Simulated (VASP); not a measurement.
# Pt (Im-3m) in VASP: relaxation of cell and atoms with LDA

Aim: the relaxation of cell and atoms of Pt with LDA.

Program: VASP 6.6.1. These are calculated values, not measurements. Logs are shortened: lines on timing, memory, paths and dates and some standing lists are left out, and cuts for length are marked.

**1. The cell of the first run**

Symmetry: Im-3m, No. 229, cubic system. Conventional cell: a = 3.114 Å, b = 3.114 Å, c = 3.114 Å, α = 90.00°, β = 90.00°, γ = 90.00°. Within 3.6 Å of Pt (site symmetry m-3m) lie 14 Pt at 2.70 to 3.11 Å.

This isn't the form of Pt at room conditions, which is fcc.

**2. Relaxation of cell and atoms, LDA**

File INCAR:

```
SYSTEM = Pt
PREC = Accurate
ENCUT = 500
EDIFF = 1E-7
ISMEAR = 0
SIGMA = 0.1
LREAL = .FALSE.
LASPH = .TRUE.
NELM = 120
ALGO = Normal
ISIF = 3
LWAVE = .FALSE.
LCHARG = .FALSE.
GGA = CA
IBRION = 2
NSW = 100
EDIFFG = -0.002
GGA_COMPAT = .FALSE.
NELMIN = 4
```

File KPOINTS:

```
regular mesh
0
G
  14 14 14
  0 0 0
```

File POSCAR:

```
Pt
1.0
   -1.5570610896      1.5570610896      1.5570610896
    1.5570610896     -1.5570610896      1.5570610896
    1.5570610896      1.5570610896     -1.5570610896
Pt
1
Direct
    0.0000000000      0.0000000000      0.0000000000
```

Potentials or basis: VASP PAW LDA potentials, release 64 (Pt).

Command:

```console
> cat potpaw_LDA.64/Pt/POTCAR > POTCAR
> mpirun -np 1 vasp_std > vasp.out
```

OUTCAR:

```text
SYSTEM = Pt
   PREC = Accurate
   ENCUT = 500
   EDIFF = 1E-7
   ISMEAR = 0
   LREAL = .FALSE.
   LASPH = .TRUE.
   NELM = 120
   ISIF = 3
   GGA = CA
   IBRION = 2
   NSW = 100
   EDIFFG = -0.002
   NELMIN = 4

 ion  position               nearest neighbor table
   1  0.000  0.000  0.000-

  LATTYP: Found a body centered cubic cell.
 ALAT       =     3.1141221792

  Lattice vectors:

 A1 = (  -1.5570610896,   1.5570610896,   1.5570610896)
 A2 = (   1.5570610896,  -1.5570610896,   1.5570610896)
 A3 = (   1.5570610896,   1.5570610896,  -1.5570610896)

Analysis of symmetry for initial positions (statically):
=====================================================================
 Subroutine PRICEL returns:
 Original cell was already a primitive cell.

 Routine SETGRP: Setting up the symmetry group for a
 body centered cubic supercell.

 Subroutine GETGRP returns: Found 48 space group operations
 (whereof 48 operations were pure point group operations)
 out of a pool of 48 trial point group operations.

The static configuration has the point symmetry O_h .

Analysis of symmetry for dynamics (positions and initial velocities):
=====================================================================
 Subroutine PRICEL returns:
 Original cell was already a primitive cell.

 Routine SETGRP: Setting up the symmetry group for a
 body centered cubic supercell.

 Subroutine GETGRP returns: Found 48 space group operations
 (whereof 48 operations were pure point group operations)
 out of a pool of 48 trial point group operations.

The dynamic configuration has the point symmetry O_h .

 Subroutine INISYM returns: Found 48 space group operations
 (whereof 48 operations are pure point group operations),
 and found     1 'primitive' translations

----------------------------------------------------------------------------------------

                                     Primitive cell

  volume of cell :      15.1000

  direct lattice vectors                    reciprocal lattice vectors
    -1.557061090  1.557061090  1.557061090     0.000000000  0.321117780  0.321117780
     1.557061090 -1.557061090  1.557061090     0.321117780  0.000000000  0.321117780
     1.557061090  1.557061090 -1.557061090     0.321117780  0.321117780  0.000000000

  length of vectors
     2.696908918  2.696908918  2.696908918     0.454129119  0.454129119  0.454129119

  position of ions in fractional coordinates (direct lattice)
     0.000000000  0.000000000  0.000000000

  ion indices of the primitive-cell ions
   primitive index   ion index
                 1           1

----------------------------------------------------------------------------------------

 KPOINTS: regular mesh

Automatic generation of k-mesh.
 Grid dimensions read from file:
 generate k-points for:   14   14   14

 Generating k-lattice:

  Cartesian coordinates                     Fractional coordinates (reciprocal lattice)
     0.000000000  0.022936984  0.022936984     0.071428571  0.000000000  0.000000000
     0.022936984  0.000000000  0.022936984     0.000000000  0.071428571  0.000000000
     0.022936984  0.022936984  0.000000000     0.000000000  0.000000000  0.071428571

  Length of vectors
     0.032437794  0.032437794  0.032437794

  Shift w.r.t. Gamma in fractional coordinates (k-lattice)
     0.000000000  0.000000000  0.000000000

 Subroutine IBZKPT returns following result:
 ===========================================

 Found    104 irreducible k-points:

 Following reciprocal coordinates:
            Coordinates               Weight
  0.000000  0.000000  0.000000      1.000000
  0.071429  0.000000  0.000000     12.000000
  0.142857  0.000000  0.000000     12.000000
  0.214286  0.000000  0.000000     12.000000
  0.285714  0.000000  0.000000     12.000000
  0.357143  0.000000  0.000000     12.000000
[... 16 lines left out ...]
  0.285714  0.285714  0.000000     24.000000
  0.357143  0.285714  0.000000     24.000000
 [... further k-points ...]
   k-points           NKPTS =    104   k-points in BZ     NKDIM =    104   number of bands    NBANDS=      9
   number of dos      NEDOS =    301   number of ions     NIONS =      1
   total plane-waves  NPLWV =   8000
   dimension x,y,z NGX =    20 NGY =   20 NGZ =   20
   dimension x,y,z NGXF=    40 NGYF=   40 NGZF=   40
   ions per type =               1
   NGX,Y,Z   is equivalent  to a cutoff of  12.33, 12.33, 12.33 a.u.
   NGXF,Y,Z  is equivalent  to a cutoff of  24.66, 24.66, 24.66 a.u.
 SYSTEM =  Pt
   PREC   = accura    normal or accurate (medium, high low for compatibility)
   ISTART =      0    job   : 0-new  1-cont  2-samecut
   ICHARG =      2    charge: 1-file 2-atom 10-const
   ISPIN  =      1    spin polarized calculation?
   LNONCOLLINEAR =      F non collinear calculations
   LSORBIT =      F    spin-orbit coupling
   LASPH  =      T    aspherical Exc in radial PAW
   ENCUT  =  500.0 eV  36.75 Ry    6.06 a.u.   4.92  4.92  4.92*2*pi/ulx,y,z
   NELM   =    120;   NELMIN=  4; NELMDL= -5     # of ELM steps
   EDIFF  = 0.1E-06   stopping-criterion for ELM
   LREAL  =      F    real-space projection
   EDIFFG = -.2E-02   stopping-criterion for IOM
   NSW    =    100    number of steps for IOM
   IBRION =      2    ionic relax: 0-MD 1-quasi-New 2-CG
   NFREE  =      1    steps in history (QN), initial steepest desc. (CG)
   ISIF   =      3    stress and relaxation
   ISYM   =      2    0-nonsym 1-usesym 2-fastsym
   POTIM  = 0.5000    time-step for ionic-motion
   TEBEG  =    0.0;   TEEND  =   0.0 temperature during run
   PSTRESS=    0.0 pullay stress
   NELECT =      10.0000    total number of electrons
   NUPDOWN=      -1.0000    fix difference up-down
   EMIN   =  10.00;   EMAX   =-10.00  energy-range for DOS
   EFERMI =   0.00;   METHOD = LEGACY
   ISMEAR =     0;   SIGMA  =   0.10  broadening in eV -4-tet -1-fermi 0-gaus
   EFERMI_NEDOS =   21; number of points for ismear=-14 and -15
   IALGO  =     38    algorithm
   IMIX   =      4    mixing-type and parameters
     AMIX     =   0.40;   BMIX     =  1.00
     AMIX_MAG =   1.60;   BMIX_MAG =  1.00
  volume/ion in A,a.u.               =      15.10       101.90
  Fermi-wavevector in a.u.,A,eV,Ry     =   1.426973  2.696589 27.704901  2.036253
  Thomas-Fermi vector in A             =   2.547193
   LORBIT       =      0    0 simple, 1 ext, 2 COOP (PROOUT), +10 PAW based schemes
   GGA     = CA    functional components
   LHFCALC =     F    Hartree Fock is set to
   AEXX    =    0.0000 exact exchange contribution
   IVDW    =     0    specifies the selected vdW correction
   LEPSILON=     F    determine dielectric tensor
   LRPA    =     F    only Hartree local field effects (RPA)
 conjugate gradient relaxation of ions
 non-spin polarized calculation
 Gauss-broadening in eV      SIGMA  =   0.10
  energy-cutoff  :      500.00
  volume of cell :       15.10
 maximum number of plane-waves:       398
   NGX =  9   NGY =  9   NGZ =  9

--------------------------------------- Ionic step        1  -------------------------------------------

 number of electron      10.0000000 magnetization

 number of electron       9.9999998 magnetization

 Free energy of the ion-electron system (eV)
  ---------------------------------------------------
  ext. energy  EPLUGINS =         0.00000000
  ---------------------------------------------------
  free energy    TOTEN  =        -7.38235363 eV

  energy without entropy =       -7.37432131  energy(sigma->0) =       -7.37833747

------------------------ aborting loop because EDIFF is reached ----------------------------------------

  FORCE on cell =-STRESS in cart. coord.  units (eV):
  Direction    XX          YY          ZZ          XY          YZ          ZX
  --------------------------------------------------------------------------------------
  -------------------------------------------------------------------------------------
  Total       -0.2428092     -0.2428092     -0.2428092     -0.0000000     -0.0000000      0.0000000
  in kB      -25.7631410    -25.7631410    -25.7631410     -0.0000000     -0.0000000      0.0000000
  external PRESSURE =     -25.7631410 kB  Pullay stress =       0.0000000 kB

 VOLUME and BASIS-vectors are now :
 -----------------------------------------------------------------------------
  energy-cutoff  :      500.00
  volume of cell :       15.10
      direct lattice vectors                 reciprocal lattice vectors
    -1.557061090  1.557061090  1.557061090     0.000000000  0.321117780  0.321117780
     1.557061090 -1.557061090  1.557061090     0.321117780  0.000000000  0.321117780
     1.557061090  1.557061090 -1.557061090     0.321117780  0.321117780  0.000000000
[... 71 lines left out ...]
 POSITION                                       TOTAL-FORCE (eV/Angst)
 -----------------------------------------------------------------------------------
      0.00000     -0.00000      0.00000        -0.000000      0.000000      0.000000
 -----------------------------------------------------------------------------------
    total drift:                                0.000000     -0.000000      0.000000

  FREE ENERGIE OF THE ION-ELECTRON SYSTEM (eV)
  ---------------------------------------------------
  free  energy   TOTEN  =        -7.3834479055 eV

  energy  without entropy=       -7.3755054093  energy(sigma->0) =       -7.37947666

--------------------------------------- Ionic step        4  -------------------------------------------

 number of electron      10.0000000 magnetization

 Free energy of the ion-electron system (eV)
  ---------------------------------------------------
  ext. energy  EPLUGINS =         0.00000000
  ---------------------------------------------------
  free energy    TOTEN  =        -7.38344795 eV

  energy without entropy =       -7.37550720  energy(sigma->0) =       -7.37947757

 E-fermi :  10.9900     XC(G=0): -13.7276

 val. band max:       10.9831353225   @ k =  -0.2857   0.3571   0.0714
 cond. band min:      11.0105080793   @ k =  -0.3571   0.4286   0.1429
 fundamental gap:      0.0273727568
 Fermi energy:        10.9899600120

 k-point     1 :       0.0000    0.0000    0.0000
  band No.  band energies     occupation
      1       0.9681      2.00000
      2       7.2513      2.00000
      3       7.2513      2.00000
      4       7.2513      2.00000
      5       9.9956      2.00000
      6       9.9956      2.00000
      7      28.1010      0.00000
      8      28.1010      0.00000
      9      28.1010      0.00000

 k-point     2 :       0.0714    0.0000    0.0000
  band No.  band energies     occupation
      1       1.1870      2.00000
      2       7.1619      2.00000
      3       7.2500      2.00000
      4       7.4316      2.00000
      5       9.8785      2.00000
      6      10.0015      2.00000
      7      28.2120      0.00000
      8      28.3217      0.00000
      9      28.4315      0.00000
[... 253 lines left out ...]
 k-point    24 :       0.3571    0.2857    0.0000
  band No.  band energies     occupation
      1       5.2236      2.00000
      2       6.4899      2.00000
      3       7.1802      2.00000
      4      10.0507      2.00000
      5      10.4281      2.00000
      6      16.9233      0.00000
      7      17.9271      0.00000
      8      20.4139      0.00000
      9      27.8165      0.00000

 [... further k-points ...]

------------------------ aborting loop because EDIFF is reached ----------------------------------------

  FORCE on cell =-STRESS in cart. coord.  units (eV):
  Direction    XX          YY          ZZ          XY          YZ          ZX
  --------------------------------------------------------------------------------------
  -------------------------------------------------------------------------------------
  Total        0.0019798      0.0019798      0.0019798     -0.0000000      0.0000000     -0.0000000
  in kB        0.2119727      0.2119727      0.2119727     -0.0000000      0.0000000     -0.0000000
  external PRESSURE =       0.2119727 kB  Pullay stress =       0.0000000 kB

 VOLUME and BASIS-vectors are now :
 -----------------------------------------------------------------------------
  energy-cutoff  :      500.00
  volume of cell :       14.96
      direct lattice vectors                 reciprocal lattice vectors
    -1.552375237  1.552375237  1.552375237     0.000000000  0.322087075  0.322087075
     1.552375237 -1.552375237  1.552375237     0.322087075  0.000000000  0.322087075
     1.552375237  1.552375237 -1.552375237     0.322087075  0.322087075  0.000000000

 POSITION                                       TOTAL-FORCE (eV/Angst)
 -----------------------------------------------------------------------------------
      0.00000     -0.00000      0.00000        -0.000000      0.000000     -0.000000
 -----------------------------------------------------------------------------------
    total drift:                                0.000000      0.000000      0.000000

  FREE ENERGIE OF THE ION-ELECTRON SYSTEM (eV)
  ---------------------------------------------------
  free  energy   TOTEN  =        -7.3834479520 eV

  energy  without entropy=       -7.3755071961  energy(sigma->0) =       -7.37947757

 reached required accuracy - stopping structural energy minimisation
```

It took 26 s on 1 thread of Intel Xeon (Emerald Rapids), shared host; peak memory 0.14 GiB.

Results:

| Item | Value |
| --- | --- |
| Free energy | -7.3834 eV |
| Relaxed volume | 14.96 Å³/atom |
| Relaxed cell | a = 2.689 Å, b = 2.689 Å, c = 2.689 Å, α = 109.47°, β = 109.47°, γ = 109.47° |
| Space group after relaxing (to 0.1 Å) | Im-3m (No. 229) |
| Energy gained by relaxing | 1.1 meV/atom |
| Ionic steps | 4 |
| Pressure after relaxing | 0.0 GPa |
| Band gap on the k mesh | zero (bands 5 and 6 overlap by 2.38 eV) |

Step by step:
| step | energy change (eV) | largest force (eV/Å) | pressure (GPa) | volume (Å³) |
| --- | --- | --- | --- | --- |
| 1 | 0.0000 | 0.0000 | -2.58 | 15.10 |
| 2 | 0.0088 | 0.0000 | 8.34 | 14.58 |
| 3 | -0.0011 | 0.0000 | -0.03 | 14.97 |
| 4 | -0.0011 | 0.0000 | 0.02 | 14.96 |

Final structure:
```
CELL_PARAMETERS angstrom
-1.55238 1.55238 1.55238
1.55238 -1.55238 1.55238
1.55238 1.55238 -1.55238
ATOMIC_POSITIONS crystal
Pt 0.00000 0.00000 0.00000
```

Levels at points of the mesh, in eV from the Fermi level:
| k point | band 1 | band 2 | band 3 | band 4 | band 5 | band 6 | band 7 | band 8 | band 9 |
| --- | --- | --- | --- | --- | --- | --- | --- | --- | --- |
| (0.00, 0.00, 0.00) | -10.02 | -3.74 | -3.74 | -3.74 | -0.99 | -0.99 | 17.11 | 17.11 | 17.11 |
| (0.50, 0.00, 0.00) | -7.05 | -5.29 | -1.19 | -0.62 | 0.16 | 1.24 | 6.84 | 13.31 | 16.31 |
| (0.50, 0.50, 0.50) | -6.56 | -6.56 | 0.66 | 0.66 | 0.66 | 7.83 | 7.83 | 7.83 | 13.62 |

Caveat: spin-orbit coupling is left out, which moves the levels of the heavy elements.

The gap in the log of VASP goes by the Fermi energy; the results here count the filled bands.